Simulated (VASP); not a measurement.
A run of VASP 6.6.1 is set up as follows.

File POSCAR:

```
Al2O3
1.0
    1.4754003116      0.8518227670      5.6689539827
   -1.4754003116      0.8518227670      5.6689539827
    0.0000000000     -1.7036455342      5.6689539827
Al O
2 3
Direct
    0.3067396100      0.3067396100      0.3067396100
    0.8070612800      0.8070612800      0.8070612800
    0.1934948100      0.1934948100      0.1934948100
    0.4178758700      0.4178758700      0.4178758700
    0.9718274100      0.9718274100      0.9718274100
```

INCAR.step1

```
GGA      = CA             # functional
ISMEAR   = 0              # smearing method
SIGMA    = 0.03           # smearing width, eV
LWAVE    = F              # write WAVECAR
LCHARG   = F              # write CHGCAR
NSW      = 80             # ionic steps
PREC     = Accurate       # precision mode
LASPH    = T              # aspherical terms in the spheres
LREAL    = F              # projectors in reciprocal space
ALGO     = Normal         # electronic algorithm
EDIFF    = 1E-6           # SCF threshold, eV
NELM     = 120            # most SCF steps
GGA_COMPAT= F            
IBRION   = 2              # ionic algorithm
ISIF     = 3              # what is computed and relaxed
EDIFFG   = -0.005         # ionic threshold
NELMIN   = 4            
ENCUT    = 600            # plane-wave cutoff, eV
EFERMI   = MIDGAP       
KPAR     = 8            
POTIM    = 0.5            # step
```

Contents of INCAR.step3:

```
GGA      = CA             # functional
ISMEAR   = 0              # smearing method
SIGMA    = 0.03           # smearing width, eV
LWAVE    = F              # write WAVECAR
LCHARG   = F              # write CHGCAR
PREC     = Accurate       # precision mode
LASPH    = T              # aspherical terms in the spheres
LREAL    = F              # projectors in reciprocal space
ALGO     = Normal         # electronic algorithm
EDIFF    = 1E-6           # SCF threshold, eV
NELM     = 120            # most SCF steps
GGA_COMPAT= F            
ISIF     = 2              # what is computed and relaxed
ENCUT    = 600            # plane-wave cutoff, eV
EFERMI   = MIDGAP       
KPAR     = 8
```

Contents of KPOINTS:

```
Automatic mesh
0
Gamma
  7 7 7
  0 0 0
```

Potentials or basis: VASP PAW LDA potentials, release 64 (Al, O).

Launch:

```console
$ cat potpaw_LDA.64/Al/POTCAR potpaw_LDA.64/O/POTCAR > POTCAR
$ cp INCAR.step1 INCAR
$ cp POSCAR.step1 POSCAR
$ mpirun -np 8 vasp_std > vasp.out
$ cp CONTCAR POSCAR
$ mpirun -np 8 vasp_std > vasp.out
$ cp CONTCAR POSCAR
$ cp INCAR.step3 INCAR
$ mpirun -np 8 vasp_std > vasp.out
```

Question: Estimate the relaxed cell.

Answer: a = 5.972 Å, b = 5.972 Å, c = 5.972 Å, α = 29.01°, β = 29.01°, γ = 29.01°.

Question: What does it give for the band gap on the k mesh?

Answer: 4.34 eV.

Step by step:
```tsv
step	energy change (eV)	largest force (eV/Å)	pressure (GPa)	volume (Å³)
1	0.0000	0.1472	9.56	42.75
2	-0.0017	0.2676	-8.22	45.98
3	-0.0477	0.0791	-0.05	44.34
4	-0.0477	0.0750	0.15	44.30
5	-0.0479	0.0275	0.09	44.32
6	-0.0479	0.0099	0.10	44.32
7	-0.0479	0.0051	-0.08	44.35
8	-0.0479	0.0040	-0.03	44.34
9	-0.0533	0.0041	-0.10	44.34
10	-0.0533	0.0030	0.09	44.31
11	-0.0533	0.0027	0.02	44.32
```

Caveat: an odd mesh through Γ misses points on the zone boundary, where band edges can lie.

Time and hardware: the LDA cell relaxation behind this (5 atoms in its input) took 2.3 min (wall time) on 8 MPI ranks of Intel Xeon Platinum 8488C (Sapphire Rapids). The host was shared with other jobs.
